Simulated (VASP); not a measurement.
# Cr5Au (F-43m) in VASP: single point with r2SCAN

Aim: the single point of Cr5Au with r2SCAN.

All numbers are computed with VASP 6.6.1; they aren't measurements. Logs are shortened: lines on timing, memory, paths and dates and some standing lists are left out, and cuts for length are marked.

**1. The cell of the first run**

The structure is cubic, space group F-43m (No. 216). The conventional cell has a = 6.815 Å, b = 6.815 Å, c = 6.815 Å, α = 90.00°, β = 90.00°, γ = 90.00°. Cr (site symmetry 3m) has 9 Cr at 2.41 to 2.83 Å and 3 Au at 2.83 Å within 3.2 Å. Cr (site symmetry -43m) has 12 Cr at 2.83 Å and 4 Au at 2.95 Å within 3.7 Å. Au (site symmetry -43m) has 16 Cr at 2.83 to 2.95 Å within 3.7 Å.

**2. Single point, r2SCAN**

POSCAR

```
Cr5Au
1.0
    0.0000000000      3.4074720000      3.4074720000
    3.4074720000      0.0000000000      3.4074720000
    3.4074720000      3.4074720000      0.0000000000
Cr Au
5 1
Direct
    0.6250000000      0.6250000000      0.6250000000
    0.1250000000      0.6250000000      0.6250000000
    0.6250000000      0.6250000000      0.1250000000
    0.6250000000      0.1250000000      0.6250000000
    0.2500000000      0.2500000000      0.2500000000
    0.0000000000      0.0000000000      0.0000000000
```

INCAR.step1

```
SYSTEM = Cr5Au
  PREC = Accurate
  ENCUT = 520
  ISMEAR = -1
  SIGMA = 0.0958
  LREAL = .FALSE.
  LASPH = .TRUE.
  NELM = 60
  NBANDS = 44
  GGA = PE
  ALGO = Normal
  EDIFF = 1E-4
  LWAVE = .TRUE.
  LCHARG = .FALSE.
```

INCAR.step2

```
SYSTEM = Cr5Au
  PREC = Accurate
  ENCUT = 520
  EDIFF = 1E-6
  ISMEAR = -1
  SIGMA = 0.0958
  LREAL = .FALSE.
  LASPH = .TRUE.
  NELM = 60
  ALGO = Normal
  ISIF = 2
  LWAVE = .FALSE.
  LCHARG = .FALSE.
  METAGGA = R2SCAN
  LMIXTAU = .TRUE.
  NBANDS = 44
  ISTART = 1
```

KPOINTS

```
regular mesh
0
G
  9 9 9
  0 0 0
```

Potentials or basis: VASP PAW PBE potentials, release 64 (Cr_pv, Au).

On the command line:

```bash
$ cat potpaw_PBE.64/Cr_pv/POTCAR potpaw_PBE.64/Au/POTCAR > POTCAR
$ cp INCAR.step1 INCAR
$ mpirun -np 1 vasp_std > vasp.out
$ cp INCAR.step2 INCAR
$ mpirun -np 1 vasp_std > vasp.out
```

OUTCAR:

```text
SYSTEM = Cr5Au
   PREC = Accurate
   ENCUT = 520
   EDIFF = 1E-6
   ISMEAR = -1
   LREAL = .FALSE.
   LASPH = .TRUE.
   NELM = 60
   ISIF = 2
   METAGGA = R2SCAN
   ISTART = 1

 ion  position               nearest neighbor table
   1  0.625  0.625  0.625-   2 2.41   3 2.41   4 2.41   3 2.41   4 2.41   2 2.41   5 2.83   6 2.83
                             5 2.83   6 2.83   5 2.83   6 2.83
   2  0.125  0.625  0.625-   1 2.41   3 2.41   4 2.41   1 2.41   3 2.41   4 2.41   6 2.83   5 2.83
                             6 2.83   5 2.83   6 2.83   5 2.83
   3  0.625  0.625  0.125-   1 2.41   1 2.41   2 2.41   4 2.41   4 2.41   2 2.41   5 2.83   5 2.83
                             6 2.83   6 2.83   5 2.83   6 2.83
   4  0.625  0.125  0.625-   1 2.41   3 2.41   1 2.41   2 2.41   3 2.41   2 2.41   6 2.83   5 2.83
                             5 2.83   6 2.83   5 2.83   6 2.83
   5  0.250  0.250  0.250-   2 2.83   3 2.83   4 2.83   1 2.83   2 2.83   4 2.83   1 2.83   2 2.83
                             3 2.83   1 2.83   3 2.83   4 2.83   6 2.95   6 2.95   6 2.95   6 2.95
   6  0.000  0.000  0.000-   1 2.83   3 2.83   4 2.83   1 2.83   2 2.83   3 2.83   1 2.83   2 2.83
                             4 2.83   2 2.83   3 2.83   4 2.83   5 2.95   5 2.95   5 2.95   5 2.95

  LATTYP: Found a face centered cubic cell.
 ALAT       =     6.8149440000

  Lattice vectors:

 A1 = (   0.0000000000,   3.4074720000,   3.4074720000)
 A2 = (   3.4074720000,   0.0000000000,   3.4074720000)
 A3 = (   3.4074720000,   3.4074720000,   0.0000000000)

Analysis of symmetry for initial positions (statically):
=====================================================================
 Subroutine PRICEL returns:
 Original cell was already a primitive cell.

 Routine SETGRP: Setting up the symmetry group for a
 face centered cubic supercell.

 Subroutine GETGRP returns: Found 24 space group operations
 (whereof 24 operations were pure point group operations)
 out of a pool of 48 trial point group operations.

The static configuration has the point symmetry T_d .

Analysis of symmetry for dynamics (positions and initial velocities):
=====================================================================
 Subroutine PRICEL returns:
 Original cell was already a primitive cell.

 Routine SETGRP: Setting up the symmetry group for a
 face centered cubic supercell.

 Subroutine GETGRP returns: Found 24 space group operations
 (whereof 24 operations were pure point group operations)
 out of a pool of 48 trial point group operations.

The dynamic configuration has the point symmetry T_d .

 Subroutine INISYM returns: Found 24 space group operations
 (whereof 24 operations are pure point group operations),
[... 104 lines left out ...]
   EDIFF  = 0.1E-05   stopping-criterion for ELM
   LREAL  =      F    real-space projection
   EDIFFG = 0.1E-04   stopping-criterion for IOM
   NSW    =      0    number of steps for IOM
   IBRION =     -1    ionic relax: 0-MD 1-quasi-New 2-CG
   NFREE  =      0    steps in history (QN), initial steepest desc. (CG)
   ISIF   =      2    stress and relaxation
   ISYM   =      2    0-nonsym 1-usesym 2-fastsym
   POTIM  = 0.5000    time-step for ionic-motion
   TEBEG  =    0.0;   TEEND  =   0.0 temperature during run
   PSTRESS=    0.0 pullay stress
   NELECT =      71.0000    total number of electrons
   NUPDOWN=      -1.0000    fix difference up-down
   EMIN   =  10.00;   EMAX   =-10.00  energy-range for DOS
   EFERMI =   0.00;   METHOD = LEGACY
   ISMEAR =    -1;   SIGMA  =   0.10  broadening in eV -4-tet -1-fermi 0-gaus
   EFERMI_NEDOS =   21; number of points for ismear=-14 and -15
   IALGO  =     38    algorithm
   IMIX   =      4    mixing-type and parameters
     AMIX     =   0.40;   BMIX     =  1.00
     AMIX_MAG =   1.60;   BMIX_MAG =  1.00
  volume/ion in A,a.u.               =      13.19        89.00
  Fermi-wavevector in a.u.,A,eV,Ry     =   1.579012  2.983899 33.923101  2.493278
  Thomas-Fermi vector in A             =   2.679456
   LORBIT       =      0    0 simple, 1 ext, 2 COOP (PROOUT), +10 PAW based schemes
   METAGGA = R2SCAN    functional components
   LHFCALC =     F    Hartree Fock is set to
   AEXX    =    0.0000 exact exchange contribution
   IVDW    =     0    specifies the selected vdW correction
   LEPSILON=     F    determine dielectric tensor
   LRPA    =     F    only Hartree local field effects (RPA)
 non-spin polarized calculation
  energy-cutoff  :      520.00
  volume of cell :       79.13
 maximum number of plane-waves:      2165
   NGX = 17   NGY = 17   NGZ = 17

 number of electron      71.0000060 magnetization

 Free energy of the ion-electron system (eV)
  ---------------------------------------------------
  ext. energy  EPLUGINS =         0.00000000
  ---------------------------------------------------
  free energy    TOTEN  =      -122.73921783 eV

  energy without entropy =     -122.57665776  energy(sigma->0) =     -122.65793780

 E-fermi :   9.8116     XC(G=0): -14.3348

 val. band max:        9.8024399966   @ k =   0.4444   0.3333   0.0000
 cond. band min:       9.8211648721   @ k =  -0.3333   0.2222   0.0000
 fundamental gap:      0.0187248755
 Fermi energy:         9.8115777800

 k-point     1 :       0.0000    0.0000    0.0000
  band No.  band energies     occupation
      1     -35.5350      2.00000
      2     -35.0862      2.00000
      3     -35.0862      2.00000
      4     -35.0861      2.00000
      5     -34.9235      2.00000
      6     -34.9235      2.00000
[... 1117 lines left out ...]
     43      11.2755      0.00000
     44      11.4318      0.00000

 [... further k-points ...]
[... 5 lines left out ...]
  --------------------------------------------------------------------------------------
  -------------------------------------------------------------------------------------
  Total       -6.2984705     -6.2984705     -6.2984705      0.0000000     -0.0000000     -0.0000000
  in kB     -127.5318917   -127.5318917   -127.5318917      0.0000000     -0.0000000     -0.0000000
  external PRESSURE =    -127.5318917 kB  Pullay stress =       0.0000000 kB

 VOLUME and BASIS-vectors are now :
 -----------------------------------------------------------------------------
  energy-cutoff  :      520.00
  volume of cell :       79.13
      direct lattice vectors                 reciprocal lattice vectors
     0.000000000  3.407472000  3.407472000    -0.146736349  0.146736349  0.146736349
     3.407472000  0.000000000  3.407472000     0.146736349 -0.146736349  0.146736349
     3.407472000  3.407472000  0.000000000     0.146736349  0.146736349 -0.146736349

 POSITION                                       TOTAL-FORCE (eV/Angst)
 -----------------------------------------------------------------------------------
      4.25934      4.25934      4.25934        -0.119767     -0.119767     -0.119767
      4.25934      2.55560      2.55560        -0.119767      0.119767      0.119767
      2.55560      2.55560      4.25934         0.119767      0.119767     -0.119767
      2.55560      4.25934      2.55560         0.119767     -0.119767      0.119767
      1.70374      1.70374      1.70374         0.000000      0.000000      0.000000
      0.00000      0.00000      0.00000         0.000000      0.000000      0.000000
 -----------------------------------------------------------------------------------
    total drift:                                0.000017      0.000017      0.000017

  FREE ENERGIE OF THE ION-ELECTRON SYSTEM (eV)
  ---------------------------------------------------
  free  energy   TOTEN  =      -122.7392178316 eV

  energy  without entropy=     -122.5766577593  energy(sigma->0) =     -122.65793780
```

OUTCAR.step1:

```text
SYSTEM = Cr5Au
   PREC = Accurate
   ENCUT = 520
   ISMEAR = -1
   LREAL = .FALSE.
   LASPH = .TRUE.
[... 1369 lines left out ...]
      2.55560      4.25934      2.55560         0.078112     -0.078112      0.078112
      1.70374      1.70374      1.70374         0.000000      0.000000      0.000000
      0.00000      0.00000      0.00000         0.000000     -0.000000      0.000000
 -----------------------------------------------------------------------------------
    total drift:                               -0.000001     -0.000001     -0.000001

  FREE ENERGIE OF THE ION-ELECTRON SYSTEM (eV)
  ---------------------------------------------------
  free  energy   TOTEN  =       -49.2549719747 eV

  energy  without entropy=      -49.0724994105  energy(sigma->0) =      -49.16373569
```

Run time: 8.7 min. Hardware: 1 thread of Intel Xeon 8259CL, shared host; peak memory 0.25 GiB.

Results:

| Quantity | Value |
| --- | --- |
| Free energy | -122.7392 eV |
| Pressure | -12.8 GPa |
| Band gap on the k mesh | zero (an odd number of electrons rules out a gap without spin polarisation) |

Caveat: the cell stands under tension; the PAW data sets were made with another functional, which shifts forces and pressure a little; spin-orbit coupling is left out, which moves the levels of the heavy elements; the run has no spin polarisation. Spin polarisation is off, so any magnetic state and its effect on volume and gap are missing.
